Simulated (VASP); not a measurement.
Write the native input for VASP 6.6.1 that does the following.

```yaml
Task: single point
Functional: LDA
Potentials_or_basis: VASP PAW LDA potentials, release 64 (W_sv)
Cutoff: 520 eV
k_mesh: 20 × 20 × 20
Occupations: gaussian, width 0.15 eV
Spin: no spin polarisation
Dipole_correction: no
Further_INCAR_settings: ALGO = Fast; EDIFF = 1e-07; NBANDS = 13
```

The structure of W lies in POSCAR:

```
W
1.0
   -1.7248858355      1.6151203733      1.6151203733
    1.6151203733     -1.7248858355      1.6151203733
    1.6151203733      1.6151203733     -1.7248858355
W
1
Direct
    0.0000000000      0.0000000000      0.0000000000
```

One way to write it, as run:

INCAR

```
SYSTEM = W
PREC = Accurate ; ENCUT = 520
EDIFF = 1E-7 ; ISMEAR = 0
SIGMA = 0.15 ; LREAL = .FALSE.
LASPH = .TRUE. ; NELM = 80
ALGO = Fast ; ISIF = 2
LWAVE = .FALSE. ; LCHARG = .FALSE.
NBANDS = 13
```

KPOINTS

```
regular mesh
0
G
  20 20 20
  0 0 0
```

Potentials or basis: VASP PAW LDA potentials, release 64 (W_sv).

Run with:

```sh
$ cat potpaw_LDA.64/W_sv/POTCAR > POTCAR
$ mpirun -np 1 vasp_std > vasp.out
```

Results of the run:

* Pressure: -20.0 GPa
* Band gap on the k mesh: zero (bands 7 and 8 overlap by 5.04 eV)

Caveat: the cell stands under tension; spin-orbit coupling is left out, which moves the levels of the heavy elements.

Run time: 120 s on 1 thread of AMD EPYC 9R45 96-Core Processor (Zen 5) (shared host), peak memory 0.23 GiB.
